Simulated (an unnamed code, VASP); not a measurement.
## Two plane-wave programs on SnO2

Contents of INCAR:

```
PREC = Accurate ; ENCUT = 520
EDIFF = 1E-7 ; ISMEAR = 0
SIGMA = 0.05 ; LREAL = F
LASPH = T ; NELM = 80
ALGO = Normal ; ISIF = 2
LWAVE = F ; LCHARG = F
GGA = PE ; NBANDS = 35
```

KPOINTS

```
regular mesh
0
Gamma
  6 6 8
```

POSCAR

```
SnO2
1.0
    4.9352961424      0.0000000000      0.0000000000
    0.0000000000      4.9353101105      0.0000000000
    0.0000000000      0.0000000000      3.0983789182
Sn O
2 4
Direct
    0.5000000000      0.5000000000      0.5000000000
    0.0000000000      0.0000000000      0.0000000000
    0.3212190046      0.3212768970      0.0000000000
    0.8212190046      0.1787231030      0.5000000000
    0.1787809954      0.8212768970      0.5000000000
    0.6787809954      0.6787231030      0.0000000000
```

Input for the unnamed code:

```yaml
crystal:
  lattice:
    - [4.9352961424, 0.0, 0.0]
    - [0.0, 4.9353101105, 0.0]
    - [0.0, 0.0, 3.0983789182]
  atoms:
    - { symbol: Sn, position: [0.5, 0.5, 0.5] }
    - { symbol: Sn, position: [0.0, 0.0, 0.0] }
    - { symbol: O, position: [0.3212190046, 0.321276897, 0.0] }
    - { symbol: O, position: [0.8212190046, 0.178723103, 0.5] }
    - { symbol: O, position: [0.1787809954, 0.821276897, 0.5] }
    - { symbol: O, position: [0.6787809954, 0.678723103, 0.0] }
basis:
  ecutwfc: 520.0
kpoints:
  mp_grid: { grid: [6, 6, 8] }
hamiltonian:
  xc: pbe
  pseudopotentials: { kind: paw, paw: { folder: soft_1 } }
scf:
  occupations: { method: gaussian, width: 0.05 }
output:
  forces: true
  stress: true
  eigenvalues: true
```

Alike in both runs: task single point; functional PBE; k mesh 6 × 6 × 8; occupations gaussian, width 0.05 eV; no spin polarisation.

|  | VASP | unnamed code |
| --- | --- | --- |
| version | VASP 6.6.1 | unnamed code |
| potentials or method | VASP PAW PBE potentials, release 64 (Sn_d, O) | scalar-relativistic, plane waves, PAW |
| plane-wave cutoff (eV) | 520 | 520 |
| valence electrons in the cell | 52 | 52 |

The unnamed code gave:

- gap on the k mesh at the Fermi level (eV): 1.46
- least direct gap on the mesh (eV): 1.46
- pressure (GPa): 11.4
- traceless stress, the component that is largest in VASP (GPa): 12.02
- rms of the force components (eV/Å): 1.133

Problem. Estimate VASP's values.

Solution. gap on the k mesh at the Fermi level (eV): 1.45; least direct gap on the mesh (eV): 1.45; pressure (GPa): 12.0; traceless stress, the component that is largest in VASP (GPa): 12.61; rms of the force components (eV/Å): 1.167.

Atom by atom the forces differ by 0.035 eV/Å (rms over components). The functional is the same, so the differences come from potentials, cutoffs and numerics.

Run times:

- unnamed code: 2.4 s of wall time on 2 threads of an AMD EPYC 9R45 (Zen 5), started by `dft run input.yaml --threads 2 --pin off --max-ram 4096MiB --backend cpu --events-out ev --progress --plain --runs-dir out`.

Each run was timed once on a shared host, so it is rough. A run may also have computed things that aren't shown. The unnamed code was a development build.
